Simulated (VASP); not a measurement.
# AgCl (I4/mmm) in VASP: notebook

Runs on AgCl. Level: r2SCAN. Tasks: single point.

Program: VASP 6.6.1. These are calculated values, not measurements. Logs are shortened: lines on timing, memory, paths and dates and some standing lists are left out, and cuts for length are marked.

**1. The cell of the first run**

Symmetry: I4/mmm, No. 139, tetragonal system. Conventional cell: a = 3.608 Å, b = 3.608 Å, c = 5.768 Å, α = 90.00°, β = 90.00°, γ = 90.00°. Ag (site symmetry 4/mmm) has 6 Cl at 2.55 to 2.88 Å within 3.4 Å. Cl (site symmetry 4/mmm) has 6 Ag at 2.55 to 2.88 Å within 3.4 Å.

**2. Single point, r2SCAN (strain -0.080 along x and y, +0.040 along z)**

File POSCAR:

```
AgCl
1.0
    0.0000000000      2.5512980000      2.8840760000
    2.5512980000      0.0000000000      2.8840760000
    2.5512980000      2.5512980000      0.0000000000
Ag Cl
1 1
Direct
    0.5000000000      0.5000000000      0.5000000000
    0.0000000000      0.0000000000      0.0000000000
```

File INCAR.step1:

```
PREC = Accurate ; ENCUT = 550
ISMEAR = 0 ; SIGMA = 0.05
LREAL = F ; LASPH = T
NELM = 120 ; NBANDS = 16
GGA = PE ; ALGO = Normal
EDIFF = 1E-5 ; LWAVE = T
LCHARG = F ; GGA_COMPAT = F
```

File INCAR.step2:

```
PREC = Accurate ; ENCUT = 550
EDIFF = 1E-6 ; ISMEAR = 0
SIGMA = 0.05 ; LREAL = F
LASPH = T ; NELM = 120
ALGO = Normal ; ISIF = 2
LWAVE = F ; LCHARG = F
METAGGA = R2SCAN ; LMIXTAU = T
NBANDS = 16 ; ISTART = 1
GGA_COMPAT = F
```

File KPOINTS:

```
regular mesh
0
Gamma
  8 8 8
```

Potentials or basis: VASP PAW PBE potentials, release 64 (Ag, Cl).

Run with:

```sh
> cat potpaw_PBE.64/Ag/POTCAR potpaw_PBE.64/Cl/POTCAR > POTCAR
> cp INCAR.step1 INCAR
> mpirun -np 1 vasp_std > vasp.out
> cp INCAR.step2 INCAR
> mpirun -np 1 vasp_std > vasp.out
```

OUTCAR:

```text
PREC = Accurate
   ENCUT = 550
   EDIFF = 1E-6
   ISMEAR = 0
   LREAL = F
   LASPH = T
   NELM = 120
   ISIF = 2
   METAGGA = R2SCAN
   ISTART = 1

 ion  position               nearest neighbor table
   1  0.500  0.500  0.500-   2 2.55   2 2.55   2 2.55   2 2.55   2 2.88   2 2.88
   2  0.000  0.000  0.000-   1 2.55   1 2.55   1 2.55   1 2.55   1 2.88   1 2.88

  LATTYP: Found a body centered tetragonal cell.
 ALAT       =     3.6080802333
 C/A-ratio  =     1.5986762009

  Lattice vectors:

 A1 = (  -2.5512980000,   0.0000000000,   2.8840760000)
 A2 = (   2.5512980000,   0.0000000000,   2.8840760000)
 A3 = (   0.0000000000,   2.5512980000,  -2.8840760000)

Analysis of symmetry for initial positions (statically):
=====================================================================
 Subroutine PRICEL returns:
 Original cell was already a primitive cell.

 Routine SETGRP: Setting up the symmetry group for a
 body centered tetragonal supercell.

 Subroutine GETGRP returns: Found 16 space group operations
 (whereof 16 operations were pure point group operations)
 out of a pool of 16 trial point group operations.

The static configuration has the point symmetry D_4h.

Analysis of symmetry for dynamics (positions and initial velocities):
=====================================================================
 Subroutine PRICEL returns:
 Original cell was already a primitive cell.

 Routine SETGRP: Setting up the symmetry group for a
 body centered tetragonal supercell.

 Subroutine GETGRP returns: Found 16 space group operations
 (whereof 16 operations were pure point group operations)
 out of a pool of 16 trial point group operations.

The dynamic configuration has the point symmetry D_4h.

 Subroutine INISYM returns: Found 16 space group operations
 (whereof 16 operations are pure point group operations),
 and found     1 'primitive' translations

----------------------------------------------------------------------------------------

                                     Primitive cell

  volume of cell :      37.5456

  direct lattice vectors                    reciprocal lattice vectors
     0.000000000  2.551298000  2.884076000    -0.195978674  0.195978674  0.173365750
     2.551298000  0.000000000  2.884076000     0.195978674 -0.195978674  0.173365750
     2.551298000  2.551298000  0.000000000     0.195978674  0.195978674 -0.173365750

  length of vectors
     3.850586430  3.850586430  3.608080233     0.326911249  0.326911249  0.326911249

  position of ions in fractional coordinates (direct lattice)
     0.500000000  0.500000000  0.500000000
     0.000000000  0.000000000  0.000000000

  ion indices of the primitive-cell ions
   primitive index   ion index
                 1           1
                 2           2

----------------------------------------------------------------------------------------

 KPOINTS: regular mesh

Automatic generation of k-mesh.
 Grid dimensions read from file:
 generate k-points for:    8    8    8

 Generating k-lattice:

  Cartesian coordinates                     Fractional coordinates (reciprocal lattice)
    -0.024497334  0.024497334  0.021670719     0.125000000 -0.000000000  0.000000000
     0.024497334 -0.024497334  0.021670719    -0.000000000  0.125000000  0.000000000
     0.024497334  0.024497334 -0.021670719     0.000000000  0.000000000  0.125000000

  Length of vectors
     0.040863906  0.040863906  0.040863906

  Shift w.r.t. Gamma in fractional coordinates (k-lattice)
     0.000000000  0.000000000  0.000000000

 Subroutine IBZKPT returns following result:
 ===========================================

 Found     59 irreducible k-points:

 Following reciprocal coordinates:
            Coordinates               Weight
  0.000000  0.000000  0.000000      1.000000
  0.125000 -0.000000  0.000000      8.000000
  0.250000 -0.000000  0.000000      8.000000
  0.375000  0.000000  0.000000      8.000000
  0.500000 -0.000000  0.000000      4.000000
  0.125000  0.125000  0.000000      2.000000
[... 16 lines left out ...]
  0.250000 -0.000000  0.125000     16.000000
  0.375000 -0.000000  0.125000     16.000000
 [... further k-points ...]
   k-points           NKPTS =     59   k-points in BZ     NKDIM =     59   number of bands    NBANDS=     16
   number of dos      NEDOS =    301   number of ions     NIONS =      2
   total plane-waves  NPLWV =  25200
   dimension x,y,z NGX =    30 NGY =   30 NGZ =   28
   dimension x,y,z NGXF=    60 NGYF=   60 NGZF=   56
   ions per type =               1   1
   NGX,Y,Z   is equivalent  to a cutoff of  12.95, 12.95, 12.90 a.u.
   NGXF,Y,Z  is equivalent  to a cutoff of  25.90, 25.90, 25.80 a.u.
 SYSTEM =  unknown system
   PREC   = accura    normal or accurate (medium, high low for compatibility)
   ISTART =      1    job   : 0-new  1-cont  2-samecut
   ICHARG =      0    charge: 1-file 2-atom 10-const
   ISPIN  =      1    spin polarized calculation?
   LNONCOLLINEAR =      F non collinear calculations
   LSORBIT =      F    spin-orbit coupling
   LASPH  =      T    aspherical Exc in radial PAW
   ENCUT  =  550.0 eV  40.42 Ry    6.36 a.u.   7.36  7.36  6.90*2*pi/ulx,y,z
   NELM   =    120;   NELMIN=  2; NELMDL=  0     # of ELM steps
   EDIFF  = 0.1E-05   stopping-criterion for ELM
   LREAL  =      F    real-space projection
   EDIFFG = 0.1E-04   stopping-criterion for IOM
   NSW    =      0    number of steps for IOM
   IBRION =     -1    ionic relax: 0-MD 1-quasi-New 2-CG
   NFREE  =      0    steps in history (QN), initial steepest desc. (CG)
   ISIF   =      2    stress and relaxation
   ISYM   =      2    0-nonsym 1-usesym 2-fastsym
   POTIM  = 0.5000    time-step for ionic-motion
   TEBEG  =    0.0;   TEEND  =   0.0 temperature during run
   PSTRESS=    0.0 pullay stress
   NELECT =      18.0000    total number of electrons
   NUPDOWN=      -1.0000    fix difference up-down
   EMIN   =  10.00;   EMAX   =-10.00  energy-range for DOS
   EFERMI =   0.00;   METHOD = LEGACY
   ISMEAR =     0;   SIGMA  =   0.05  broadening in eV -4-tet -1-fermi 0-gaus
   EFERMI_NEDOS =   21; number of points for ismear=-14 and -15
   IALGO  =     38    algorithm
   IMIX   =      4    mixing-type and parameters
     AMIX     =   0.40;   BMIX     =  1.00
     AMIX_MAG =   1.60;   BMIX_MAG =  1.00
  volume/ion in A,a.u.               =      18.77       126.69
  Fermi-wavevector in a.u.,A,eV,Ry     =   1.281286  2.421279 22.336589  1.641693
  Thomas-Fermi vector in A             =   2.413664
   LORBIT       =      0    0 simple, 1 ext, 2 COOP (PROOUT), +10 PAW based schemes
   METAGGA = R2SCAN    functional components
   LHFCALC =     F    Hartree Fock is set to
   AEXX    =    0.0000 exact exchange contribution
   IVDW    =     0    specifies the selected vdW correction
   LEPSILON=     F    determine dielectric tensor
   LRPA    =     F    only Hartree local field effects (RPA)
 non-spin polarized calculation
 Gauss-broadening in eV      SIGMA  =   0.05
  energy-cutoff  :      550.00
  volume of cell :       37.55
 maximum number of plane-waves:      1111
 NGX is ok and might be reduce to    30

 number of electron      18.0000000 magnetization

 Free energy of the ion-electron system (eV)
  ---------------------------------------------------
  ext. energy  EPLUGINS =         0.00000000
  ---------------------------------------------------
  free energy    TOTEN  =       -28.42097265 eV

  energy without entropy =      -28.42097265  energy(sigma->0) =      -28.42097265

 E-fermi :   6.1165     XC(G=0): -11.2164

 val. band max:        5.8323384023   @ k =   0.5000  -0.0000   0.0000
 cond. band min:       6.8867520003   @ k =   0.0000   0.0000   0.0000
 fundamental gap:      1.0544135980
 Fermi energy:         6.1164854418

 k-point     1 :       0.0000    0.0000    0.0000
  band No.  band energies     occupation
      1     -11.5565      2.00000
      2       1.9401      2.00000
      3       2.1171      2.00000
      4       2.1171      2.00000
      5       2.2282      2.00000
      6       2.2370      2.00000
[... 8 lines left out ...]
     15      18.3797      0.00000
     16      18.5023      0.00000

 k-point     2 :       0.1250   -0.0000    0.0000
  band No.  band energies     occupation
      1     -11.4694      2.00000
      2       1.1214      2.00000
      3       1.1678      2.00000
      4       1.5138      2.00000
      5       2.1865      2.00000
      6       2.3751      2.00000
[... 8 lines left out ...]
     15      19.0925      0.00000
     16      19.1624      0.00000

 k-point     3 :       0.2500   -0.0000    0.0000
  band No.  band energies     occupation
      1     -11.2473      2.00000
      2      -0.0879      2.00000
      3       0.3974      2.00000
      4       0.8097      2.00000
      5       2.4101      2.00000
      6       2.5004      2.00000
[... 8 lines left out ...]
     15      18.3181      0.00000
     16      19.5669      0.00000

 k-point     4 :       0.3750    0.0000    0.0000
  band No.  band energies     occupation
      1     -11.0055      2.00000
      2      -1.0441      2.00000
      3      -0.0854      2.00000
      4       0.3661      2.00000
      5       2.6296      2.00000
      6       2.6508      2.00000
[... 8 lines left out ...]
     15      18.8291      0.00000
     16      19.9744      0.00000

 k-point     5 :       0.5000   -0.0000    0.0000
  band No.  band energies     occupation
      1     -10.8984      2.00000
      2      -1.4035      2.00000
      3      -0.2496      2.00000
      4       0.2142      2.00000
      5       2.6842      2.00000
      6       2.7555      2.00000
[... 8 lines left out ...]
     15      19.8315      0.00000
     16      19.9080      0.00000

 k-point     6 :       0.1250    0.1250    0.0000
  band No.  band energies     occupation
      1     -11.4813      2.00000
      2       1.0766      2.00000
      3       1.8458      2.00000
      4       1.8458      2.00000
      5       1.8939      2.00000
      6       2.2484      2.00000
[... 8 lines left out ...]
     15      19.4789      0.00000
     16      21.3963      0.00000

 k-point     7 :       0.2500    0.1250    0.0000
  band No.  band energies     occupation
      1     -11.3383      2.00000
      2       0.4596      2.00000
      3       0.9795      2.00000
      4       1.0531      2.00000
      5       2.1485      2.00000
      6       2.5041      2.00000
[... 8 lines left out ...]
     15      20.0940      0.00000
     16      20.4594      0.00000

 k-point     8 :       0.3750    0.1250    0.0000
  band No.  band energies     occupation
      1     -11.1095      2.00000
      2      -0.4107      2.00000
      3       0.3248      2.00000
      4       0.3426      2.00000
      5       2.4144      2.00000
      6       2.6453      2.00000
[... 8 lines left out ...]
     15      19.6941      0.00000
     16      20.3335      0.00000

 k-point     9 :       0.5000    0.1250    0.0000
  band No.  band energies     occupation
      1     -10.9245      2.00000
      2      -1.1369      2.00000
      3      -0.1141      2.00000
      4       0.1774      2.00000
      5       2.6621      2.00000
      6       2.7046      2.00000
[... 8 lines left out ...]
     15      19.7590      0.00000
     16      20.6357      0.00000
[... 172 lines left out ...]
 k-point    19 :       0.5000    0.3750    0.0000
  band No.  band energies     occupation
      1     -11.0401      2.00000
      2      -0.1217      2.00000
      3       0.7166      2.00000
      4       0.9266      2.00000
      5       2.0535      2.00000
      6       2.7977      2.00000
[... 8 lines left out ...]
     15      20.9018      0.00000
     16      21.4626      0.00000

 k-point    20 :      -0.3750    0.3750    0.0000
  band No.  band energies     occupation
      1     -10.9369      2.00000
      2      -0.2811      2.00000
      3       0.0083      2.00000
      4       0.2807      2.00000
      5       2.3841      2.00000
      6       2.7892      2.00000
[... 8 lines left out ...]
     15      19.6852      0.00000
     16      22.0170      0.00000

 k-point    21 :       0.5000    0.5000    0.0000
  band No.  band energies     occupation
      1     -11.0621      2.00000
      2      -0.1360      2.00000
      3       1.5058      2.00000
      4       1.5058      2.00000
      5       1.6324      2.00000
      6       2.3678      2.00000
[... 8 lines left out ...]
     15      21.1006      0.00000
     16      21.1006      0.00000

 k-point    22 :       0.1250    0.0000    0.1250
  band No.  band energies     occupation
      1     -11.4259      2.00000
      2       0.4375      2.00000
      3       1.3468      2.00000
      4       1.7333      2.00000
      5       2.2504      2.00000
      6       2.2844      2.00000
[... 8 lines left out ...]
     15      19.0152      0.00000
     16      20.2302      0.00000

 k-point    23 :       0.2500   -0.0000    0.1250
  band No.  band energies     occupation
      1     -11.2475      2.00000
      2      -0.3063      2.00000
      3       0.7397      2.00000
      4       1.1853      2.00000
      5       2.2923      2.00000
      6       2.4487      2.00000
[... 8 lines left out ...]
     15      19.0495      0.00000
     16      20.9125      0.00000

 k-point    24 :       0.3750   -0.0000    0.1250
  band No.  band energies     occupation
      1     -11.0255      2.00000
      2      -0.9091      2.00000
      3       0.0724      2.00000
      4       0.6285      2.00000
      5       2.4577      2.00000
      6       2.6668      2.00000
[... 8 lines left out ...]
     15      19.6044      0.00000
     16      21.0156      0.00000

 [... further k-points ...]

------------------------ aborting loop because EDIFF is reached ----------------------------------------

  FORCE on cell =-STRESS in cart. coord.  units (eV):
  Direction    XX          YY          ZZ          XY          YZ          ZX
  --------------------------------------------------------------------------------------
  -------------------------------------------------------------------------------------
  Total        3.4191258      3.4191258      0.9434192      0.0000000      0.0000000      0.0000000
  in kB      145.9037970    145.9037970     40.2583717      0.0000000      0.0000000      0.0000000
  external PRESSURE =     110.6886552 kB  Pullay stress =       0.0000000 kB

 VOLUME and BASIS-vectors are now :
 -----------------------------------------------------------------------------
  energy-cutoff  :      550.00
  volume of cell :       37.55
      direct lattice vectors                 reciprocal lattice vectors
     0.000000000  2.551298000  2.884076000    -0.195978674  0.195978674  0.173365750
     2.551298000  0.000000000  2.884076000     0.195978674 -0.195978674  0.173365750
     2.551298000  2.551298000  0.000000000     0.195978674  0.195978674 -0.173365750

 POSITION                                       TOTAL-FORCE (eV/Angst)
 -----------------------------------------------------------------------------------
      2.55130      2.55130      2.88408         0.000000      0.000000      0.000000
      0.00000      0.00000      0.00000         0.000000      0.000000     -0.000000
 -----------------------------------------------------------------------------------
    total drift:                                0.000000      0.000000      0.000000

  FREE ENERGIE OF THE ION-ELECTRON SYSTEM (eV)
  ---------------------------------------------------
  free  energy   TOTEN  =       -28.4209726479 eV

  energy  without entropy=      -28.4209726479  energy(sigma->0) =      -28.42097265
```

Wall time 1.7 min (1 thread of Intel Xeon 6975P-C (Granite Rapids), shared host); peak memory 0.19 GiB.

Results:

```
Free energy            : -28.4210 eV
Pressure               : 11.1 GPa
Band gap on the k mesh : 1.05 eV (least direct gap 3.74 eV)
```

Caveat: the cell differs from its parent crystal (strain -0.080 along x and y, +0.040 along z); the stress differs along the axes, from 4 to 15 GPa; the PAW data sets were made with another functional, which shifts forces and pressure a little. A k mesh can miss the band edges.

**3. Single point, r2SCAN (strain -0.080 along x and y, +0.080 along z)**

File POSCAR:

```
AgCl
1.0
    0.0000000000      2.5512980000      2.9950020000
    2.5512980000      0.0000000000      2.9950020000
    2.5512980000      2.5512980000      0.0000000000
Ag Cl
1 1
Direct
    0.5000000000      0.5000000000      0.5000000000
    0.0000000000      0.0000000000      0.0000000000
```

File INCAR.step1:

```
PREC = Accurate ; ENCUT = 550
ISMEAR = 0 ; SIGMA = 0.05
LREAL = False ; LASPH = True
NELM = 120 ; NBANDS = 16
GGA = PE ; ALGO = Normal
EDIFF = 1E-5 ; LWAVE = True
LCHARG = False ; GGA_COMPAT = False
```

File INCAR.step2:

```
PREC = Accurate ; ENCUT = 550
EDIFF = 1E-6 ; ISMEAR = 0
SIGMA = 0.05 ; LREAL = False
LASPH = True ; NELM = 120
ALGO = Normal ; ISIF = 2
LWAVE = False ; LCHARG = False
METAGGA = R2SCAN ; LMIXTAU = True
NBANDS = 16 ; ISTART = 1
GGA_COMPAT = False
```

File KPOINTS:

```
Automatic mesh
0
Gamma
  8 8 8
```

Potentials or basis: VASP PAW PBE potentials, release 64 (Ag, Cl).

Run with:

```sh
> cat potpaw_PBE.64/Ag/POTCAR potpaw_PBE.64/Cl/POTCAR > POTCAR
> cp INCAR.step1 INCAR
> mpirun -np 1 vasp_std > vasp.out
> cp INCAR.step2 INCAR
> mpirun -np 1 vasp_std > vasp.out
```

Run time: 100 s. Hardware: 1 thread of Intel Xeon 6975P-C (Granite Rapids), shared host; peak memory 0.19 GiB.

The run converged. Its results:

```
Free energy            : -28.4452 eV
Pressure               : 8.9 GPa
Band gap on the k mesh : 0.96 eV (least direct gap 3.68 eV)
```

Stress tensor (GPa, compression positive):
```
12.74  0.00  0.00
 0.00 12.74  0.00
 0.00  0.00  1.33
```

Levels at points of the mesh, in eV from the valence-band top:
```tsv
k point	band 6	band 7	band 8	band 9	band 10	band 11	band 12	band 13
(0.00, 0.00, 0.00)	-3.59	-3.46	-3.46	-3.41	0.96	10.53	10.95	10.95
(0.50, 0.00, 0.00)	-3.09	-2.65	-1.27	0.00	3.68	6.84	7.34	8.31
(0.50, 0.50, 0.00)	-3.49	-3.04	-3.04	-2.87	2.46	7.79	8.37	13.02
(0.50, 0.00, 0.50)	-3.28	-3.15	-2.90	-2.68	2.10	7.35	9.34	10.46
```

Caveat: the cell differs from its parent crystal (strain -0.080 along x and y, +0.080 along z); the stress differs along the axes, from 1 to 13 GPa; the PAW data sets were made with another functional, which shifts forces and pressure a little.
